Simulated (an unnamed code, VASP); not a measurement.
# Two plane-wave programs on Sr2CdAgC6N6

```
Sr Cd Ag C N
1.0
     0.00000    5.92906    5.92906
     5.92906    0.00000    5.92906
     5.92906    5.92906    0.00000
Sr Cd Ag C N
2 1 1 6 6
Direct
  0.25000 0.25000 0.25000
  0.75000 0.75000 0.75000
  0.00000 0.00000 0.00000
  0.50000 0.50000 0.50000
  0.80058 0.19942 0.19942
  0.19942 0.80058 0.19942
  0.19942 0.19942 0.80058
  0.19942 0.80058 0.80058
  0.80058 0.19942 0.80058
  0.80058 0.80058 0.19942
  0.70167 0.29833 0.29833
  0.29833 0.70167 0.29833
  0.29833 0.29833 0.70167
  0.29833 0.70167 0.70167
  0.70167 0.29833 0.70167
  0.70167 0.70167 0.29833
```

Alike in both runs: functional PBE; k mesh 4 × 4 × 4; occupations gaussian, width 0.1 eV; no spin polarisation.

The unnamed code relaxed the structure, and its values are those at the end. VASP's run is a single point on that final structure, the one shown.

```csv
,VASP,unnamed code
version,VASP 6.6.1,unnamed code
potentials or method,"VASP PAW PBE potentials, release 64 (Sr_sv, Cd_sv_GW, Ag_sv_GW, C, N)","scalar-relativistic, plane waves, PAW"
plane-wave cutoff (eV),700,420
valence electrons in the cell,113,113
```

```tsv
	VASP	unnamed code	unnamed code less VASP
gap on the k mesh at the Fermi level (eV)	none	none	-
pressure (GPa)	0.2	0.0	-0.20
rms of the force components (eV/Å)	0.188	0.001	-0.1867
```

A gap of «none» marks a metal or a gap that the smearing closes. One of these differences is far larger than is usual between the two programs; its cause wasn't traced. With one functional, cell and mesh, what is left measures potentials, basis and numerics.

Noted on VASP's run: the standard files for N, O and F lose accuracy on very short bonds.

Run times:

- unnamed code: 5.9 min of wall time on 1 thread of an Arm Neoverse N1, started by `dft run input.yaml --threads 1 --pin off --max-ram 2560MiB --backend cpu --events-out ev --progress --plain --runs-dir out`.

Each time is that of a single run on a host shared with other jobs, which can slow it. The unnamed code's time covers its whole relaxation, of 10 steps. The unnamed code was a development build. These times show the scale of the cost.
